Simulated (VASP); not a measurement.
# Sb2O (P6/mmm) in VASP: notebook

Runs on Sb2O. Level: PBE. Tasks: single point, relaxation of cell and atoms.

Program: VASP 6.6.1. These are calculated values, not measurements. Logs are shortened: lines on timing, memory, paths and dates and some standing lists are left out, and cuts for length are marked.

### 1 The cell of the first run

Symmetry: P6/mmm, No. 191, hexagonal system. The conventional cell has a = 4.869 Å, b = 4.869 Å, c = 3.023 Å, α = 90.00°, β = 90.00°, γ = 120.00°. Sb (site symmetry -6m2) has 5 Sb at 2.81 to 3.02 Å and 6 O at 3.19 Å within 3.7 Å. O (site symmetry 6/mmm) has 2 O at 3.02 Å and 12 Sb at 3.19 Å within 4.0 Å.

The cell was generated, and may not be a known phase.

### 2 Single point, PBE

Input file INCAR:

```
ALGO = Fast
EDIFF = 1E-7
ENCUT = 520
GGA = PE
ISIF = 2
ISMEAR = 0
LASPH = True
LCHARG = False
LREAL = False
LWAVE = False
NBANDS = 15
NELM = 80
PREC = Accurate
SIGMA = 0.1
```

Input file KPOINTS:

```
k-points
0
Gamma
  12 12 16
```

Input file POSCAR:

```
Sb2O
1.0
    4.8686332012      0.0000000000      0.0000000000
   -2.4343166006      4.2163600339      0.0000000000
    0.0000000000      0.0000000000      3.0227947954
Sb O
2 1
Direct
    0.3333333333      0.6666666667      0.5000000000
    0.6666666667      0.3333333333      0.5000000000
    0.0000000000      0.0000000000      0.0000000000
```

Potentials or basis: VASP PAW PBE potentials, release 64 (Sb, O).

Launch:

```bash
$ cat potpaw_PBE.64/Sb/POTCAR potpaw_PBE.64/O/POTCAR > POTCAR
$ mpirun -np 1 vasp_std > vasp.out
```

OUTCAR:

```text
EDIFF = 1E-7
   ENCUT = 520
   GGA = PE
   ISIF = 2
   ISMEAR = 0
   LASPH = True
   LREAL = False
   NELM = 80
   PREC = Accurate

 ion  position               nearest neighbor table
   1  0.333  0.667  0.500-   2 2.81   2 2.81   2 2.81
   2  0.667  0.333  0.500-   1 2.81   1 2.81   1 2.81
   3  0.000  0.000  0.000-

  LATTYP: Found a hexagonal cell.
 ALAT       =     4.8686332012
 C/A-ratio  =     0.6208713350

  Lattice vectors:

 A1 = (   4.8686332012,   0.0000000000,   0.0000000000)
 A2 = (  -2.4343166006,   4.2163600339,   0.0000000000)
 A3 = (   0.0000000000,   0.0000000000,   3.0227947954)

Analysis of symmetry for initial positions (statically):
=====================================================================
 Subroutine PRICEL returns:
 Original cell was already a primitive cell.

 Routine SETGRP: Setting up the symmetry group for a
 hexagonal supercell.

 Subroutine GETGRP returns: Found 24 space group operations
 (whereof 24 operations were pure point group operations)
 out of a pool of 24 trial point group operations.

The static configuration has the point symmetry D_6h.

Analysis of symmetry for dynamics (positions and initial velocities):
=====================================================================
 Subroutine PRICEL returns:
 Original cell was already a primitive cell.

 Routine SETGRP: Setting up the symmetry group for a
 hexagonal supercell.

 Subroutine GETGRP returns: Found 24 space group operations
 (whereof 24 operations were pure point group operations)
 out of a pool of 24 trial point group operations.

The dynamic configuration has the point symmetry D_6h.

 Subroutine INISYM returns: Found 24 space group operations
 (whereof 24 operations are pure point group operations),
 and found     1 'primitive' translations

----------------------------------------------------------------------------------------

                                     Primitive cell

  volume of cell :      62.0517

  direct lattice vectors                    reciprocal lattice vectors
     4.868633201  0.000000000  0.000000000     0.205396455  0.118585699  0.000000000
    -2.434316601  4.216360034  0.000000000     0.000000000  0.237171397  0.000000000
     0.000000000  0.000000000  3.022794795     0.000000000  0.000000000  0.330819678

  length of vectors
     4.868633201  4.868633201  3.022794795     0.237171397  0.237171397  0.330819678

  position of ions in fractional coordinates (direct lattice)
     0.333333333  0.666666667  0.500000000
     0.666666667  0.333333333  0.500000000
     0.000000000  0.000000000  0.000000000

  ion indices of the primitive-cell ions
   primitive index   ion index
                 1           1
                 2           2
                 3           3

----------------------------------------------------------------------------------------

 KPOINTS: k-points

Automatic generation of k-mesh.
 Grid dimensions read from file:
 generate k-points for:   12   12   16

 Generating k-lattice:

  Cartesian coordinates                     Fractional coordinates (reciprocal lattice)
     0.017116371  0.009882142  0.000000000     0.083333333  0.000000000  0.000000000
     0.000000000  0.019764283  0.000000000     0.000000000  0.083333333  0.000000000
     0.000000000  0.000000000  0.020676230     0.000000000  0.000000000  0.062500000

  Length of vectors
     0.019764283  0.019764283  0.020676230

  Shift w.r.t. Gamma in fractional coordinates (k-lattice)
     0.000000000  0.000000000  0.000000000

 Subroutine IBZKPT returns following result:
 ===========================================

 Found    171 irreducible k-points:

 Following reciprocal coordinates:
            Coordinates               Weight
  0.000000  0.000000  0.000000      1.000000
  0.083333 -0.000000  0.000000      6.000000
  0.166667 -0.000000  0.000000      6.000000
  0.250000 -0.000000  0.000000      6.000000
  0.333333  0.000000  0.000000      6.000000
  0.416667  0.000000  0.000000      6.000000
[... 16 lines left out ...]
  0.250000 -0.000000  0.062500     12.000000
  0.333333  0.000000  0.062500     12.000000
 [... further k-points ...]
   k-points           NKPTS =    171   k-points in BZ     NKDIM =    171   number of bands    NBANDS=     15
   number of dos      NEDOS =    301   number of ions     NIONS =      3
   total plane-waves  NPLWV =  31104
   dimension x,y,z NGX =    36 NGY =   36 NGZ =   24
   dimension x,y,z NGXF=    72 NGYF=   72 NGZF=   48
   ions per type =               2   1
   NGX,Y,Z   is equivalent  to a cutoff of  12.29, 12.29, 13.20 a.u.
   NGXF,Y,Z  is equivalent  to a cutoff of  24.59, 24.59, 26.40 a.u.
 SYSTEM =  unknown system
   PREC   = accura    normal or accurate (medium, high low for compatibility)
   ISTART =      0    job   : 0-new  1-cont  2-samecut
   ICHARG =      2    charge: 1-file 2-atom 10-const
   ISPIN  =      1    spin polarized calculation?
   LNONCOLLINEAR =      F non collinear calculations
   LSORBIT =      F    spin-orbit coupling
   LASPH  =      T    aspherical Exc in radial PAW
   ENCUT  =  520.0 eV  38.22 Ry    6.18 a.u.   9.05  9.05  5.62*2*pi/ulx,y,z
   NELM   =     80;   NELMIN=  2; NELMDL= -5     # of ELM steps
   EDIFF  = 0.1E-06   stopping-criterion for ELM
   LREAL  =      F    real-space projection
   EDIFFG = 0.1E-05   stopping-criterion for IOM
   NSW    =      0    number of steps for IOM
   IBRION =     -1    ionic relax: 0-MD 1-quasi-New 2-CG
   NFREE  =      0    steps in history (QN), initial steepest desc. (CG)
   ISIF   =      2    stress and relaxation
   ISYM   =      2    0-nonsym 1-usesym 2-fastsym
   POTIM  = 0.5000    time-step for ionic-motion
   TEBEG  =    0.0;   TEEND  =   0.0 temperature during run
   PSTRESS=    0.0 pullay stress
   NELECT =      16.0000    total number of electrons
   NUPDOWN=      -1.0000    fix difference up-down
   EMIN   =  10.00;   EMAX   =-10.00  energy-range for DOS
   EFERMI =   0.00;   METHOD = LEGACY
   ISMEAR =     0;   SIGMA  =   0.10  broadening in eV -4-tet -1-fermi 0-gaus
   EFERMI_NEDOS =   21; number of points for ismear=-14 and -15
   IALGO  =     68    algorithm
   IMIX   =      4    mixing-type and parameters
     AMIX     =   0.40;   BMIX     =  1.00
     AMIX_MAG =   1.60;   BMIX_MAG =  1.00
  volume/ion in A,a.u.               =      20.68       139.58
  Fermi-wavevector in a.u.,A,eV,Ry     =   1.041990  1.969076 14.772442  1.085744
  Thomas-Fermi vector in A             =   2.176636
   LORBIT       =      0    0 simple, 1 ext, 2 COOP (PROOUT), +10 PAW based schemes
   GGA     = PE    functional components
   LHFCALC =     F    Hartree Fock is set to
   AEXX    =    0.0000 exact exchange contribution
   IVDW    =     0    specifies the selected vdW correction
   LEPSILON=     F    determine dielectric tensor
   LRPA    =     F    only Hartree local field effects (RPA)
 non-spin polarized calculation
 RMM-DIIS sequential band-by-band and
 Gauss-broadening in eV      SIGMA  =   0.10
  energy-cutoff  :      520.00
  volume of cell :       62.05
 maximum number of plane-waves:      1691
   NGX = 19   NGY = 19   NGZ = 11

 number of electron      16.0000003 magnetization

 Free energy of the ion-electron system (eV)
  ---------------------------------------------------
  ext. energy  EPLUGINS =         0.00000000
  ---------------------------------------------------
  free energy    TOTEN  =       -11.95757518 eV

  energy without entropy =      -11.93829870  energy(sigma->0) =      -11.94793694

 E-fermi :   6.8183     XC(G=0): -10.2823

 val. band max:        6.8158458242   @ k =   0.2500   0.2500   0.3750
 cond. band min:       6.8218333158   @ k =   0.3333   0.3333   0.0625
 fundamental gap:      0.0059874916
 Fermi energy:         6.8182621218

 k-point     1 :       0.0000    0.0000    0.0000
  band No.  band energies     occupation
      1      -9.0807      2.00000
      2      -5.3107      2.00000
      3       0.0631      2.00000
      4       3.1996      2.00000
      5       3.1996      2.00000
      6       4.4509      2.00000
      7       4.4509      2.00000
      8       6.7430      1.71295
      9      10.3439      0.00000
     10      10.3439      0.00000
     11      11.0278      0.00000
     12      14.2284      0.00000
     13      15.4779      0.00000
     14      17.3777      0.00000
     15      20.3871      0.00000

 k-point     2 :       0.0833   -0.0000    0.0000
  band No.  band energies     occupation
      1      -9.0680      2.00000
      2      -5.2898      2.00000
      3      -0.2219      2.00000
      4       3.0001      2.00000
      5       3.3146      2.00000
      6       4.7059      2.00000
      7       4.7722      2.00000
      8       6.7518      1.65295
      9      10.1631      0.00000
     10      10.3647      0.00000
     11      11.0546      0.00000
     12      14.3251      0.00000
     13      15.3297      0.00000
     14      17.5208      0.00000
     15      19.8228      0.00000

 k-point     3 :       0.1667   -0.0000    0.0000
  band No.  band energies     occupation
      1      -9.0329      2.00000
      2      -5.2246      2.00000
      3      -0.8668      2.00000
      4       2.6378      2.00000
      5       3.5939      2.00000
      6       5.2238      2.00000
      7       5.5621      2.00000
      8       6.7756      1.45331
      9       9.7183      0.00000
     10      10.4292      0.00000
     11      11.1368      0.00000
     12      14.5684      0.00000
     13      14.9411      0.00000
     14      17.8448      0.00000
     15      19.1056      0.00000
[... 343 lines left out ...]
 k-point    23 :       0.2500   -0.0000    0.0625
  band No.  band energies     occupation
      1      -8.9679      2.00000
      2      -5.0581      2.00000
      3      -1.5346      2.00000
      4       2.3586      2.00000
      5       4.0388      2.00000
      6       5.8049      2.00000
      7       6.4569      2.00000
      8       6.7050      1.89071
      9       9.3300      0.00000
     10      10.5328      0.00000
     11      10.5591      0.00000
     12      13.7169      0.00000
     13      15.5999      0.00000
     14      17.6218      0.00000
     15      17.8897      0.00000

 k-point    24 :       0.3333    0.0000    0.0625
  band No.  band energies     occupation
      1      -8.9203      2.00000
      2      -4.8944      2.00000
      3      -2.2016      2.00000
      4       2.1020      2.00000
      5       4.5389      2.00000
      6       6.2836      2.00000
      7       6.6923      1.92523
      8       6.9132      0.17955
      9       9.3479      0.00000
     10      10.7309      0.00000
     11      10.7503      0.00000
     12      13.1760      0.00000
     13      15.8471      0.00000
     14      16.5941      0.00000
     15      16.8345      0.00000

 [... further k-points ...]

------------------------ aborting loop because EDIFF is reached ----------------------------------------

  FORCE on cell =-STRESS in cart. coord.  units (eV):
  Direction    XX          YY          ZZ          XY          YZ          ZX
  --------------------------------------------------------------------------------------
  -------------------------------------------------------------------------------------
  Total       -0.0199613     -0.0199613     -0.0390729      0.0000000      0.0000000      0.0000000
  in kB       -0.5154027     -0.5154027     -1.0088642      0.0000000      0.0000000      0.0000000
  external PRESSURE =      -0.6798899 kB  Pullay stress =       0.0000000 kB

 VOLUME and BASIS-vectors are now :
 -----------------------------------------------------------------------------
  energy-cutoff  :      520.00
  volume of cell :       62.05
      direct lattice vectors                 reciprocal lattice vectors
     4.868633201  0.000000000  0.000000000     0.205396455  0.118585699  0.000000000
    -2.434316601  4.216360034  0.000000000     0.000000000  0.237171397  0.000000000
     0.000000000  0.000000000  3.022794795     0.000000000  0.000000000  0.330819678

 POSITION                                       TOTAL-FORCE (eV/Angst)
 -----------------------------------------------------------------------------------
     -0.00000      2.81091      1.51140        -0.000000      0.000000      0.000000
      2.43432      1.40545      1.51140         0.000000      0.000000      0.000000
      0.00000      0.00000      0.00000        -0.000000      0.000000      0.000000
 -----------------------------------------------------------------------------------
    total drift:                               -0.000000      0.000000     -0.000000

  FREE ENERGIE OF THE ION-ELECTRON SYSTEM (eV)
  ---------------------------------------------------
  free  energy   TOTEN  =       -11.9575751834 eV

  energy  without entropy=      -11.9382987045  energy(sigma->0) =      -11.94793694
```

Wall time 4.7 min (1 thread of Oxide Virtual Turin-like, shared host); peak memory 0.25 GiB.

Results:

- Free energy: -11.9576 eV
- Pressure: -0.1 GPa
- Band gap on the k mesh: zero (bands 8 and 9 overlap by 2.90 eV)

Caveat: spin-orbit coupling is left out, which moves the levels of the heavy elements.

### 3 Relaxation of cell and atoms, PBE

Input file INCAR:

```
SYSTEM = Sb2O
  PREC = Accurate
  ENCUT = 600
  EDIFF = 1E-6
  ISMEAR = 0
  SIGMA = 0.1
  LREAL = .False.
  LASPH = .True.
  NELM = 80
  ALGO = Fast
  ISIF = 3
  LWAVE = .False.
  LCHARG = .False.
  GGA = PE
  IBRION = 2
  NSW = 100
  EDIFFG = -0.01
```

Input file KPOINTS:

```
Automatic mesh
0
Gamma
  12 12 16
  0 0 0
```

Input file POSCAR:

```
Sb2O
1.0
    4.8922682416      0.0000000000      0.0000000000
   -2.4461341208      4.2368285793      0.0000000000
    0.0000000000      0.0000000000      2.9923225410
Sb O
2 1
Direct
    0.3333333333      0.6666666667      0.5000000000
    0.6666666667      0.3333333333      0.5000000000
    0.0000000000      0.0000000000      0.0000000000
```

Potentials or basis: VASP PAW PBE potentials, release 64 (Sb, O).

Launch:

```bash
$ cat potpaw_PBE.64/Sb/POTCAR potpaw_PBE.64/O/POTCAR > POTCAR
$ mpirun -np 1 vasp_std > vasp.out
```

It took 8.1 min on 1 thread of Oxide Virtual Turin-like, shared host; peak memory 0.29 GiB.

It converged, with:

| Quantity | Value |
| --- | --- |
| Free energy | -11.9588 eV |
| Relaxed volume | 20.67 Å³/atom |
| Relaxed cell | a = 4.868 Å, b = 4.868 Å, c = 3.022 Å, α = 90.00°, β = 90.00°, γ = 120.00° |
| Space group after relaxing (to 0.1 Å) | P6/mmm (No. 191) |
| Energy gained by relaxing | 1.1 meV/atom |
| Ionic steps | 4 |
| Pressure after relaxing | -0.1 GPa |
| Band gap on the k mesh | zero (bands 8 and 9 overlap by 2.90 eV) |

Step by step:
```
step  energy change (eV)  largest force (eV/Å)  pressure (GPa)  volume (Å³)
   1              0.0000                0.0000           -0.14        62.02
   2             -0.0032                0.0000            0.10        61.86
   3             -0.0033                0.0000            0.16        61.82
   4             -0.0034                0.0000           -0.06        62.01
```

Final structure:
```yaml
crystal:
  lattice:
    - [4.86791, 0.00000, 0.00000]
    - [-2.43395, 4.21573, 0.00000]
    - [0.00000, 0.00000, 3.02151]
  atoms:
    - { symbol: Sb, position: [0.33333, 0.66667, 0.50000] }
    - { symbol: Sb, position: [0.66667, 0.33333, 0.50000] }
    - { symbol: O, position: [0.00000, 0.00000, 0.00000] }
```

Levels at points of the mesh, in eV from the Fermi level:
```
           k point  band 6  band 7  band 8  band 9  band 10  band 11
(0.00, 0.00, 0.00)   -2.37   -2.37   -0.07    3.53     3.53     4.22
(0.50, 0.00, 0.00)   -0.74   -0.09    0.05    3.46     4.11     4.97
(0.00, 0.00, 0.50)   -1.57   -1.34   -1.21   -1.10    -1.10     3.10
(0.50, 0.00, 0.50)   -2.40   -2.17   -1.25    0.05     2.11     5.60
```

Caveat: spin-orbit coupling is left out, which moves the levels of the heavy elements.
